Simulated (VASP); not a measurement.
ZrO2: single point with PBE

ZrO2:

```
CELL_PARAMETERS angstrom
5.32381 0.00000 0.00000
0.00000 5.09790 0.00000
0.00000 0.00000 5.12785
ATOMIC_POSITIONS crystal
Zr 0.96937 0.73423 0.75013
Zr 0.03063 0.26577 0.25013
Zr 0.46937 0.26577 0.75013
Zr 0.53063 0.73423 0.25013
O 0.63548 0.93491 0.89533
O 0.36452 0.06509 0.39533
O 0.13548 0.06509 0.89533
O 0.86452 0.93491 0.39533
O 0.77396 0.46536 0.99855
O 0.22604 0.53464 0.49855
O 0.27396 0.53464 0.99855
O 0.72604 0.46536 0.49855
```

- Program: VASP 6.6.1
- Task: single point
- Functional: PBE
- Potentials or basis: VASP PAW PBE potentials, release 64 (Zr_sv, O)
- Cutoff: 520 eV
- k mesh: 4 × 6 × 6
- Occupations: gaussian, width 0.02 eV
- Spin: no spin polarisation

```
Pressure               : 0.3 GPa
Largest force          : 0.016 eV/Å
Band gap on the k mesh : 3.85 eV (least direct gap 3.99 eV)
```

Forces in eV/Å, atoms in the order of the input:
```
Zr   0.006 -0.011 -0.001
Zr  -0.006  0.011 -0.001
Zr   0.006  0.011 -0.001
Zr  -0.006 -0.011 -0.001
O    0.007 -0.013  0.004
O   -0.007  0.013  0.004
O    0.007  0.013  0.004
O   -0.007 -0.013  0.004
O   -0.008 -0.005 -0.003
O    0.008  0.005 -0.003
O   -0.008  0.005 -0.003
O    0.008 -0.005 -0.003
```

Stress tensor (GPa, compression positive):
```
0.29 0.00 0.00
0.00 0.39 0.00
0.00 0.00 0.31
```

Levels at points of the mesh, in eV from the valence-band top:
| k point | band 44 | band 45 | band 46 | band 47 | band 48 | band 49 | band 50 | band 51 | band 52 | band 53 |
| --- | --- | --- | --- | --- | --- | --- | --- | --- | --- | --- |
| (0.00, 0.00, 0.00) | -0.92 | -0.76 | -0.25 | -0.12 | 0.00 | 4.35 | 4.36 | 4.59 | 4.84 | 4.85 |
| (0.50, 0.00, 0.00) | -0.79 | -0.65 | -0.65 | -0.40 | -0.40 | 4.48 | 4.48 | 4.85 | 4.85 | 5.00 |
| (0.00, 0.50, 0.00) | -0.84 | -0.70 | -0.40 | -0.17 | -0.13 | 3.85 | 4.26 | 4.36 | 4.86 | 4.94 |
| (0.50, 0.50, 0.00) | -1.00 | -0.69 | -0.69 | -0.46 | -0.46 | 4.18 | 4.18 | 4.41 | 4.41 | 4.89 |
| (0.00, 0.00, 0.50) | -0.84 | -0.37 | -0.37 | -0.25 | -0.25 | 4.00 | 4.00 | 4.50 | 4.50 | 5.32 |
| (0.50, 0.00, 0.50) | -1.37 | -0.68 | -0.68 | -0.68 | -0.68 | 4.45 | 4.45 | 4.45 | 4.45 | 5.34 |
| (0.00, 0.50, 0.50) | -1.40 | -0.89 | -0.89 | -0.36 | -0.36 | 3.95 | 3.95 | 4.22 | 4.22 | 5.13 |
| (0.50, 0.50, 0.50) | -1.40 | -0.82 | -0.82 | -0.82 | -0.82 | 4.05 | 4.05 | 4.05 | 4.05 | 5.02 |

Run time: 4.1 min on 1 thread of Intel(R) Xeon(R) 6975P-C (Granite Rapids) (shared host), peak memory 0.41 GiB.

A k mesh can miss the band edges. PBE gaps usually lie below the measured ones, often by a third to a half.
